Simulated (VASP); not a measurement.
# Os (Pm-3m) in VASP: further runs

Runs on Os. Level: PBE. Tasks: relaxation of cell and atoms, single point.

All numbers are computed with VASP 6.6.1; they aren't measurements. Logs are shortened: lines on timing, memory, paths and dates and some standing lists are left out, and cuts for length are marked.

### Step 1. The cell of the first run

It takes space group Pm-3m (No. 221, cubic). The conventional cell has a = 2.644 Å, b = 2.644 Å, c = 2.644 Å, α = 90.00°, β = 90.00°, γ = 90.00°. Within 3.5 Å of Os (site symmetry m-3m) lie 6 Os at 2.64 Å.

### Step 2. Relaxation of cell and atoms, PBE

INCAR

```
ALGO = Normal ; EDIFF = 1E-6
EDIFFG = -0.005 ; ENCUT = 600
GGA = PE ; IBRION = 2
ISIF = 3 ; ISMEAR = -1
LASPH = T ; LCHARG = F
LREAL = F ; LWAVE = F
NELM = 80 ; NSW = 100
PREC = Accurate ; SIGMA = 0.05
```

KPOINTS

```
k-points
0
Gamma
  15 15 15
```

POSCAR

```
Os
1.0
    2.6443629460      0.0000000000      0.0000000000
    0.0000000000      2.6443629460      0.0000000000
    0.0000000000      0.0000000000      2.6443629460
Os
1
Direct
    0.0000000000      0.0000000000      0.0000000000
```

Potentials or basis: VASP PAW PBE potentials, release 64 (Os).

Command:

```bash
cat potpaw_PBE.64/Os/POTCAR > POTCAR
mpirun -np 1 vasp_std > vasp.out
```

OUTCAR:

```text
EDIFF = 1E-6
   EDIFFG = -0.005
   ENCUT = 600
   GGA = PE
   IBRION = 2
   ISIF = 3
   ISMEAR = -1
   LASPH = T
   LREAL = F
   NELM = 80
   NSW = 100
   PREC = Accurate

 ion  position               nearest neighbor table
   1  0.000  0.000  0.000-

  LATTYP: Found a simple cubic cell.
 ALAT       =     2.6443629460

  Lattice vectors:

 A1 = (   2.6443629460,   0.0000000000,   0.0000000000)
 A2 = (   0.0000000000,   2.6443629460,   0.0000000000)
 A3 = (   0.0000000000,   0.0000000000,   2.6443629460)

Analysis of symmetry for initial positions (statically):
=====================================================================
 Subroutine PRICEL returns:
 Original cell was already a primitive cell.

 Routine SETGRP: Setting up the symmetry group for a
 simple cubic supercell.

 Subroutine GETGRP returns: Found 48 space group operations
 (whereof 48 operations were pure point group operations)
 out of a pool of 48 trial point group operations.

The static configuration has the point symmetry O_h .

Analysis of symmetry for dynamics (positions and initial velocities):
=====================================================================
 Subroutine PRICEL returns:
 Original cell was already a primitive cell.

 Routine SETGRP: Setting up the symmetry group for a
 simple cubic supercell.

 Subroutine GETGRP returns: Found 48 space group operations
 (whereof 48 operations were pure point group operations)
 out of a pool of 48 trial point group operations.

The dynamic configuration has the point symmetry O_h .

 Subroutine INISYM returns: Found 48 space group operations
 (whereof 48 operations are pure point group operations),
 and found     1 'primitive' translations

----------------------------------------------------------------------------------------

                                     Primitive cell

  volume of cell :      18.4911

  direct lattice vectors                    reciprocal lattice vectors
     2.644362946  0.000000000  0.000000000     0.378162915  0.000000000  0.000000000
     0.000000000  2.644362946  0.000000000     0.000000000  0.378162915  0.000000000
     0.000000000  0.000000000  2.644362946     0.000000000  0.000000000  0.378162915

  length of vectors
     2.644362946  2.644362946  2.644362946     0.378162915  0.378162915  0.378162915

  position of ions in fractional coordinates (direct lattice)
     0.000000000  0.000000000  0.000000000

  ion indices of the primitive-cell ions
   primitive index   ion index
                 1           1

----------------------------------------------------------------------------------------

 KPOINTS: k-points

Automatic generation of k-mesh.
 Grid dimensions read from file:
 generate k-points for:   15   15   15

 Generating k-lattice:

  Cartesian coordinates                     Fractional coordinates (reciprocal lattice)
     0.025210861  0.000000000  0.000000000     0.066666667  0.000000000  0.000000000
     0.000000000  0.025210861  0.000000000     0.000000000  0.066666667  0.000000000
     0.000000000  0.000000000  0.025210861     0.000000000  0.000000000  0.066666667

  Length of vectors
     0.025210861  0.025210861  0.025210861

  Shift w.r.t. Gamma in fractional coordinates (k-lattice)
     0.000000000  0.000000000  0.000000000

 Subroutine IBZKPT returns following result:
 ===========================================

 Found    120 irreducible k-points:

 Following reciprocal coordinates:
            Coordinates               Weight
  0.000000  0.000000  0.000000      1.000000
  0.066667  0.000000  0.000000      6.000000
  0.133333  0.000000  0.000000      6.000000
  0.200000  0.000000  0.000000      6.000000
  0.266667  0.000000  0.000000      6.000000
  0.333333  0.000000  0.000000      6.000000
[... 16 lines left out ...]
  0.266667  0.200000  0.000000     24.000000
  0.333333  0.200000  0.000000     24.000000
 [... further k-points ...]
   k-points           NKPTS =    120   k-points in BZ     NKDIM =    120   number of bands    NBANDS=      8
   number of dos      NEDOS =    301   number of ions     NIONS =      1
   total plane-waves  NPLWV =  13824
   dimension x,y,z NGX =    24 NGY =   24 NGZ =   24
   dimension x,y,z NGXF=    48 NGYF=   48 NGZF=   48
   ions per type =               1
   NGX,Y,Z   is equivalent  to a cutoff of  15.09, 15.09, 15.09 a.u.
   NGXF,Y,Z  is equivalent  to a cutoff of  30.18, 30.18, 30.18 a.u.
 SYSTEM =  unknown system
   PREC   = accura    normal or accurate (medium, high low for compatibility)
   ISTART =      0    job   : 0-new  1-cont  2-samecut
   ICHARG =      2    charge: 1-file 2-atom 10-const
   ISPIN  =      1    spin polarized calculation?
   LNONCOLLINEAR =      F non collinear calculations
   LSORBIT =      F    spin-orbit coupling
   LASPH  =      T    aspherical Exc in radial PAW
   ENCUT  =  600.0 eV  44.10 Ry    6.64 a.u.   5.28  5.28  5.28*2*pi/ulx,y,z
   NELM   =     80;   NELMIN=  2; NELMDL= -5     # of ELM steps
   EDIFF  = 0.1E-05   stopping-criterion for ELM
   LREAL  =      F    real-space projection
   EDIFFG = -.5E-02   stopping-criterion for IOM
   NSW    =    100    number of steps for IOM
   IBRION =      2    ionic relax: 0-MD 1-quasi-New 2-CG
   NFREE  =      1    steps in history (QN), initial steepest desc. (CG)
   ISIF   =      3    stress and relaxation
   ISYM   =      2    0-nonsym 1-usesym 2-fastsym
   POTIM  = 0.5000    time-step for ionic-motion
   TEBEG  =    0.0;   TEEND  =   0.0 temperature during run
   PSTRESS=    0.0 pullay stress
   NELECT =       8.0000    total number of electrons
   NUPDOWN=      -1.0000    fix difference up-down
   EMIN   =  10.00;   EMAX   =-10.00  energy-range for DOS
   EFERMI =   0.00;   METHOD = LEGACY
   ISMEAR =    -1;   SIGMA  =   0.05  broadening in eV -4-tet -1-fermi 0-gaus
   EFERMI_NEDOS =   21; number of points for ismear=-14 and -15
   IALGO  =     38    algorithm
   IMIX   =      4    mixing-type and parameters
     AMIX     =   0.40;   BMIX     =  1.00
     AMIX_MAG =   1.60;   BMIX_MAG =  1.00
  volume/ion in A,a.u.               =      18.49       124.78
  Fermi-wavevector in a.u.,A,eV,Ry     =   1.238180  2.339821 20.858950  1.533090
  Thomas-Fermi vector in A             =   2.372716
   LORBIT       =      0    0 simple, 1 ext, 2 COOP (PROOUT), +10 PAW based schemes
   GGA     = PE    functional components
   LHFCALC =     F    Hartree Fock is set to
   AEXX    =    0.0000 exact exchange contribution
   IVDW    =     0    specifies the selected vdW correction
   LEPSILON=     F    determine dielectric tensor
   LRPA    =     F    only Hartree local field effects (RPA)
 conjugate gradient relaxation of ions
 non-spin polarized calculation
  energy-cutoff  :      600.00
  volume of cell :       18.49
 maximum number of plane-waves:       630
 NGX is ok and might be reduce to    24
   NGX = 11   NGY = 11   NGZ = 11

--------------------------------------- Ionic step        1  -------------------------------------------

 number of electron       7.9999999 magnetization

 Free energy of the ion-electron system (eV)
  ---------------------------------------------------
  ext. energy  EPLUGINS =         0.00000000
  ---------------------------------------------------
  free energy    TOTEN  =        -9.61368292 eV

  energy without entropy =       -9.60125374  energy(sigma->0) =       -9.60746833

------------------------ aborting loop because EDIFF is reached ----------------------------------------

  FORCE on cell =-STRESS in cart. coord.  units (eV):
  Direction    XX          YY          ZZ          XY          YZ          ZX
  --------------------------------------------------------------------------------------
  -------------------------------------------------------------------------------------
  Total       -2.5239345     -2.5239345     -2.5239345     -0.0000000      0.0000000     -0.0000000
  in kB     -218.6882644   -218.6882644   -218.6882644     -0.0000000      0.0000000     -0.0000000
  external PRESSURE =    -218.6882644 kB  Pullay stress =       0.0000000 kB
[... 20 lines left out ...]
  energy  without entropy=       -9.6012537397  energy(sigma->0) =       -9.60746833

--------------------------------------- Ionic step        2  -------------------------------------------

 number of electron       8.0000000 magnetization

 E-fermi :  11.5841     XC(G=0): -14.5161

 val. band max:       11.5567100132   @ k =   0.3333   0.2667   0.1333
 cond. band min:      11.5995754159   @ k =   0.4000   0.2000   0.2000
 fundamental gap:      0.0428654028
 Fermi energy:        11.5841499076

 k-point     1 :       0.0000    0.0000    0.0000
  band No.  band energies     occupation
      1      -0.4534      2.00000
      2       2.8376      2.00000
      3       2.8376      2.00000
      4      15.1477      0.00000
      5      15.1477      0.00000
      6      15.1477      0.00000
      7      29.2899      0.00000
      8      29.2899      0.00000
[... 355 lines left out ...]
  energy  without entropy=       -9.7360900232  energy(sigma->0) =       -9.74171740

--------------------------------------- Ionic step        5  -------------------------------------------

 number of electron       8.0000000 magnetization

 Free energy of the ion-electron system (eV)
  ---------------------------------------------------
  ext. energy  EPLUGINS =         0.00000000
  ---------------------------------------------------
  free energy    TOTEN  =        -9.74759404 eV

  energy without entropy =       -9.73638919  energy(sigma->0) =       -9.74199162

 E-fermi :   7.1675     XC(G=0): -12.8755

 val. band max:        7.1605857764   @ k =   0.4667   0.0667   0.0000
 cond. band min:       7.1868760253   @ k =   0.3333   0.3333   0.0000
 fundamental gap:      0.0262902489
 Fermi energy:         7.1674614806

 k-point     1 :       0.0000    0.0000    0.0000
  band No.  band energies     occupation
      1      -2.2670      2.00000
      2       1.2403      2.00000
      3       1.2403      2.00000
      4       9.4253      0.00000
      5       9.4253      0.00000
      6       9.4253      0.00000
      7      22.6617      0.00000
      8      22.6617      0.00000
[... 281 lines left out ...]
  FREE ENERGIE OF THE ION-ELECTRON SYSTEM (eV)
  ---------------------------------------------------
  free  energy   TOTEN  =        -9.7475940440 eV

  energy  without entropy=       -9.7363891886  energy(sigma->0) =       -9.74199162

 reached required accuracy - stopping structural energy minimisation
```

Wall time 93 s (1 thread of AMD EPYC 7R43 (Zen 3), shared host); peak memory 0.13 GiB.

Results:

```
Free energy                            : -9.7476 eV
Relaxed volume                         : 16.71 Å³/atom
Relaxed cell                           : a = 2.557 Å, b = 2.557 Å, c = 2.557 Å, α = 90.00°, β = 90.00°, γ = 90.00°
Space group after relaxing (to 0.05 Å) : Pm-3m (No. 221)
Energy gained by relaxing              : 133.9 meV/atom
Ionic steps                            : 5
Pressure after relaxing                : 0.0 GPa
Band gap on the k mesh                 : zero (band 4 reaches 11.72 eV, above the bottom of band 5 at 6.08 eV)
```

Step by step:
```
step  energy change (eV)  largest force (eV/Å)  pressure (GPa)  volume (Å³)
   1              0.0000                0.0000          -21.87        18.49
   2              1.4127                0.0000          154.13        12.53
   3             -0.1319                0.0000           -3.17        16.91
   4             -0.1337                0.0000           -1.13        16.78
   5             -0.1339                0.0000            0.01        16.71
```

Final structure:
```
Os
1.0
     2.55674    0.00000    0.00000
     0.00000    2.55674    0.00000
     0.00000    0.00000    2.55674
Os
1
Direct
  0.00000 0.00000 0.00000
```

Levels at points of the mesh, in eV from the Fermi level:
```
           k point  band 2  band 3  band 4  band 5  band 6  band 7
(0.00, 0.00, 0.00)   -5.93   -5.93    2.26    2.26    2.26   15.49
```

Caveat: spin-orbit coupling is left out, which moves the levels of the heavy elements.

### Step 3. Single point, PBE, non-collinear spin, zero start, spin-orbit coupling

This run uses another cell than the first one, of 16.73 Å³/atom, 0.905 times its volume.

INCAR

```
  ALGO = Normal
  EDIFF = 1E-6
  ENCUT = 520
  GGA = PE
  GGA_COMPAT = False
  ISIF = 2
  ISMEAR = -1
  LASPH = True
  LCHARG = False
  LMAXMIX = 4
  LNONCOLLINEAR = True
  LORBIT = 11
  LORBMOM = True
  LREAL = False
  LSORBIT = True
  LWAVE = False
  MAGMOM = 0 0 0
  NBANDS = 19
  NELM = 150
  PREC = Accurate
  SIGMA = 0.05
```

KPOINTS is that of step 2.

POSCAR

```
Os
1.0
    2.5574094138      0.0000000000      0.0000000000
    0.0000000000      2.5574094138      0.0000000000
    0.0000000000      0.0000000000      2.5574094138
Os
1
Direct
    0.0000000000      0.0000000000      0.0000000000
```

Potentials or basis: VASP PAW PBE potentials, release 64 (Os).

Command:

```bash
cat potpaw_PBE.64/Os/POTCAR > POTCAR
mpirun -np 1 vasp_ncl > vasp.out
```

OUTCAR:

```text
EDIFF = 1E-6
   ENCUT = 520
   GGA = PE
   ISIF = 2
   ISMEAR = -1
   LASPH = True
   LNONCOLLINEAR = True
   LORBIT = 11
   LREAL = False
   LSORBIT = True
   NELM = 150
   PREC = Accurate

 ion  position               nearest neighbor table
   1  0.000  0.000  0.000-

  LATTYP: Found a simple cubic cell.
 ALAT       =     2.5574094138

  Lattice vectors:

 A1 = (   2.5574094138,   0.0000000000,   0.0000000000)
 A2 = (   0.0000000000,   2.5574094138,   0.0000000000)
 A3 = (   0.0000000000,   0.0000000000,   2.5574094138)

Analysis of symmetry for initial positions (statically):
=====================================================================
 Subroutine PRICEL returns:
 Original cell was already a primitive cell.

[... 772 lines left out ...]
  1        -0.000  -0.000  -0.000
 ----------------------------------------
           -0.000  -0.000  -0.000

 Spin-Orbit-Coupling matrix elements

 Ion:    1  E_soc:     -0.7566603
 l=   1
     0.0000000    -0.0355914    -0.0355914
    -0.0355914     0.0000000    -0.0355914
    -0.0355914    -0.0355914     0.0000000
 l=   2
     0.0000000    -0.0215326     0.0000000    -0.0215326    -0.0689861
    -0.0215326     0.0000000    -0.0517396    -0.0215326    -0.0172465
     0.0000000    -0.0517396     0.0000000    -0.0517396     0.0000000
    -0.0215326    -0.0215326    -0.0517396     0.0000000    -0.0172465
    -0.0689861    -0.0172465     0.0000000    -0.0172465     0.0000000
 l=   3
     0.0000000     0.0000000     0.0000000     0.0000000     0.0000000     0.0000000     0.0000000
     0.0000000     0.0000000     0.0000000     0.0000000     0.0000000     0.0000000     0.0000000
     0.0000000     0.0000000     0.0000000     0.0000000     0.0000000     0.0000000     0.0000000
     0.0000000     0.0000000     0.0000000     0.0000000     0.0000000     0.0000000     0.0000000
     0.0000000     0.0000000     0.0000000     0.0000000     0.0000000     0.0000000     0.0000000
     0.0000000     0.0000000     0.0000000     0.0000000     0.0000000     0.0000000     0.0000000
     0.0000000     0.0000000     0.0000000     0.0000000     0.0000000     0.0000000     0.0000000

 total charge

# of ion       s       p       d       tot
------------------------------------------
    1        0.703   0.553   6.024   7.280

 magnetization (x)

# of ion       s       p       d       tot
------------------------------------------
    1       -0.000  -0.000  -0.000  -0.000

 magnetization (y)

# of ion       s       p       d       tot
------------------------------------------
    1        0.000   0.000   0.000   0.000

 magnetization (z)

# of ion       s       p       d       tot
------------------------------------------
    1        0.000   0.000  -0.000  -0.000
```

OSZICAR:

```text
N       E                     dE             d eps       ncg     rms          rms(c)
DAV:   1     0.492692717430E+02    0.49269E+02   -0.34806E+03  4656   0.778E+02
DAV:   2    -0.831749543784E+01   -0.57587E+02   -0.48589E+02  4680   0.250E+02
DAV:   3    -0.105833128772E+02   -0.22658E+01   -0.21917E+01  5636   0.445E+01
DAV:   4    -0.105955995140E+02   -0.12287E-01   -0.12273E-01  5345   0.347E+00
DAV:   5    -0.105956568494E+02   -0.57335E-04   -0.57334E-04  5306   0.239E-01    0.137E+01
DAV:   6    -0.102165433685E+02    0.37911E+00   -0.24510E-01  5790   0.556E+00    0.676E+00
DAV:   7    -0.101287984367E+02    0.87745E-01   -0.13840E-01  6100   0.373E+00    0.277E+00
DAV:   8    -0.101267387970E+02    0.20596E-02   -0.37445E-03  4941   0.612E-01    0.841E-01
DAV:   9    -0.101250042017E+02    0.17346E-02   -0.25006E-03  5230   0.645E-01    0.129E-01
DAV:  10    -0.101248633400E+02    0.14086E-03   -0.10369E-04  5088   0.135E-01    0.264E-02
DAV:  11    -0.101248605427E+02    0.27973E-05   -0.93931E-07  5150   0.123E-02    0.128E-02
DAV:  12    -0.101248585889E+02    0.19539E-05   -0.40566E-07  2938   0.111E-02    0.736E-04
DAV:  13    -0.101248585287E+02    0.60176E-07   -0.31747E-08  2541   0.187E-03
   1 F= -.10124859E+02 E0= -.10119036E+02  d E =-.116448E-01  mag=    -0.0000    -0.0000     0.0000
```

Wall time 1.8 min (1 thread of AMD EPYC 7R43 (Zen 3), shared host); peak memory 0.15 GiB.

What came out:

```yaml
Free_energy: -10.1249 eV
Pressure: 0.9 GPa
Net_moment: 0.00 μB per cell
Valence_electrons_inside_the_program's_atomic_spheres: Os 7.28
```

Moments on the atoms (μB; x, y, z):
```
Os  0.00 0.00 0.00
```
